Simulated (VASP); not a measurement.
Set up this calculation in VASP 6.6.1, as the native input.

- Task: electric field gradients
- Functional: PBEsol
- Potentials or basis: VASP PAW PBE potentials, release 64 (Ba_sv, Ti_sv, O)
- Cutoff: 520 eV
- k mesh: 7 × 7 × 7
- Occupations: fermi-dirac, width 0.03 eV
- Spin: no spin polarisation
- Dipole correction: no
- Further INCAR settings: ALGO = Normal; EDIFF = 1e-08; NBANDS = 28

The structure of BaTiO3 lies in POSCAR:

```
BaTiO3
1.0
    3.9998000000      0.0599970000      0.0599970000
    0.0599970000      3.9998000000      0.0599970000
    0.0602700000      0.0602700000      4.0180000000
Ba Ti O
1 1 3
Direct
    0.0000000000      0.0000000000      0.0000000000
    0.5000000000      0.5000000000      0.5000000000
    0.5000000000      0.5000000000      0.0000000000
    0.5000000000      0.0000000000      0.5000000000
    0.0000000000      0.5000000000      0.5000000000
```

This cell differs from its parent crystal: equal xy, yz and zx shear strains of +3 %.

The input as run:

INCAR

```
SYSTEM = BaTiO3
ALGO = Normal
EDIFF = 1E-8
ENCUT = 520
GGA = PS
ISIF = 2
ISMEAR = -1
LASPH = .True.
LCHARG = .False.
LEFG = .True.
LREAL = .False.
LWAVE = .False.
NBANDS = 28
NELM = 60
PREC = Accurate
SIGMA = 0.03
```

KPOINTS

```
k-points
0
Gamma
  7 7 7
  0 0 0
```

Potentials or basis: VASP PAW PBE potentials, release 64 (Ba_sv, Ti_sv, O).

Launch:

```bash
$ cat potpaw_PBE.64/Ba_sv/POTCAR potpaw_PBE.64/Ti_sv/POTCAR potpaw_PBE.64/O/POTCAR > POTCAR
$ mpirun -np 1 vasp_std > vasp.out
```

It gave:

```json
{"Pressure": "-2.5 GPa", "Band gap on the k mesh": "1.65 eV (least direct gap 1.67 eV)", "Largest electric field gradient by atom": "Ba +42.3; Ti -11.2; O +25.5, +23.4 (each value once) V/Å²"}
```

Caveat: the cell differs from its parent crystal (equal xy, yz and zx shear strains of +3 %); without QUAD_EFG the Cq values of the log hold for a quadrupole moment of 1 mb, not for the nuclei; the PAW data sets were made with another functional, which shifts forces and pressure a little; spin-orbit coupling is left out, which moves the levels of the heavy elements.

It took 2.3 min on 1 thread of Intel(R) Xeon(R) Platinum 8488C (Sapphire Rapids), with other jobs on the host, peak memory 0.3 GiB.
